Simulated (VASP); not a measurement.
Set up this calculation in VASP 6.6.1, as the native input.

```
Task                   : single point
Functional             : LDA
Potentials or basis    : VASP PAW LDA potentials, release 64 (Ca_sv, Zr_sv, N)
Cutoff                 : 600 eV
k mesh                 : 6 × 6 × 2
Occupations            : gaussian, width 0.01 eV
Spin                   : no spin polarisation
Dipole correction      : no
Further INCAR settings : ALGO = Normal; EDIFF = 1e-06; NBANDS = 24
```

The structure of CaZrN2 lies in POSCAR:

```
CaZrN2
1.0
    3.6999865912      0.0000000000      0.0000000000
   -1.8499932956      3.2042823816      0.0000000000
    0.0000000000      0.0000000000      5.6684599364
Ca Zr N
1 1 2
Direct
    0.3333333333      0.6666666667     -0.0207275287
    0.6666666667      0.3333333333      0.5051522398
    0.3333333333      0.6666666667      0.4205121771
    0.6666666667      0.3333333333      0.8450631118
```

One way to write it, as run:

INCAR

```
SYSTEM = CaZrN2
PREC = Accurate
ENCUT = 600
EDIFF = 1E-6
ISMEAR = 0
SIGMA = 0.01
LREAL = .FALSE.
LASPH = .TRUE.
NELM = 120
ALGO = Normal
ISIF = 2
LWAVE = .FALSE.
LCHARG = .TRUE.
LELF = .TRUE.
LVHAR = .TRUE.
NBANDS = 24
GGA_COMPAT = .FALSE.
```

KPOINTS

```
regular mesh
0
G
  6 6 2
  0 0 0
```

Potentials or basis: VASP PAW LDA potentials, release 64 (Ca_sv, Zr_sv, N).

Run with:

```bash
$ cat potpaw_LDA.64/Ca_sv/POTCAR potpaw_LDA.64/Zr_sv/POTCAR potpaw_LDA.64/N/POTCAR > POTCAR
$ mpirun -np 1 vasp_std > vasp.out
```

It gave:

```yaml
Pressure: -4.7 GPa
Largest_force: 0.113 eV/Å
Band_gap_on_the_k_mesh: 1.94 eV (least direct gap 1.97 eV)
```

Caveat: the k points lie up to 0.55 Å⁻¹ apart.

Run time: 80 s on 1 thread of Intel Xeon 8259CL, with other jobs on the host, peak memory 0.18 GiB.
